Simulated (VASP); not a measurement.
Runs of VASP 6.6.1 on MoS2. The structure is that of space group P6_3/mmc (No. 194), or close to it. The cells are those of the table. 

| cell | smearing | gap on the mesh (eV) | pressure (GPa) | largest force (eV/Å) |
| --- | --- | --- | --- | --- |
| a = 3.115, b = 3.115, c = 13.403 Å, angles 90.0, 90.0, 120.0°, 6 atoms | methfessel-paxton 0.167 eV | 1.16 | -7.0 | 1.59 |
| a = 3.153, b = 3.153, c = 13.082 Å, angles 90.0, 90.0, 120.0°, 6 atoms | methfessel-paxton 0.17 eV | 1.14 | -6.8 | 1.17 |
| a = 3.063, b = 3.063, c = 14.176 Å, angles 90.0, 90.0, 120.0°, 6 atoms | methfessel-paxton 0.125 eV | 0.86 | -9.8 | 2.64 |
| a = 3.167, b = 3.167, c = 12.670 Å, angles 90.0, 90.0, 120.0°, 6 atoms | methfessel-paxton 0.149 eV | 1.00 | -3.5 | 0.38 |
| a = 3.215, b = 3.215, c = 12.865 Å, angles 90.0, 90.0, 120.0°, 6 atoms | methfessel-paxton 0.152 eV | (d) | -9.2 | 1.06 |
| a = 3.040, b = 3.040, c = 14.070 Å, angles 90.0, 90.0, 120.0°, 6 atoms | methfessel-paxton 0.127 eV | 0.88 | (a) | 2.38 |
| a = 3.017, b = 3.017, c = 13.961 Å, angles 90.0, 90.0, 120.0°, 6 atoms | methfessel-paxton 0.13 eV | 0.89 | (b) | 2.09 |
| a = 3.205, b = 3.205, c = 12.366 Å, angles 90.0, 90.0, 120.0°, 6 atoms | methfessel-paxton 0.105 eV | (c) | -3.1 | 0.07 |

Alike in all rows: task single point; level PBEsol; potentials or basis VASP PAW PBE potentials, release 64 (Mo_sv, S); no spin polarisation; k mesh 12 × 12 × 4; cutoff (eV) 520.

Estimate the missing entries.

(a) -7.2; (b) -4.2; (c) 0.73; (d) 1.02.

Caveats: the PAW data sets were made with another functional, which shifts forces and pressure a little; this functional lacks dispersion, which binds layers or chains, so the pressure and a relaxed spacing across them are unreliable; the cell stands under tension (at least some runs); the stress differs along the axes, from -16 to -3 GPa (at least some runs); the stress differs along the axes, from -11 to -5 GPa (at least some runs); the stress differs along the axes, from -27 to -1 GPa (at least some runs); the stress differs along the axes, from -24 to 1 GPa (at least some runs).

A k mesh can miss the band edges, and the runs leave out spin-orbit coupling on Mo.

Time and hardware: 8 timed runs behind this (PBEsol single point; inputs of 6 atoms) took 1.7 to 7.7 min of wall time each (median 4.7 min), on one MPI rank of Intel Xeon 8259CL or Intel Xeon 8481C. Launch command: `mpirun -np 1 vasp_std > vasp.out`. The hosts were shared with other jobs.
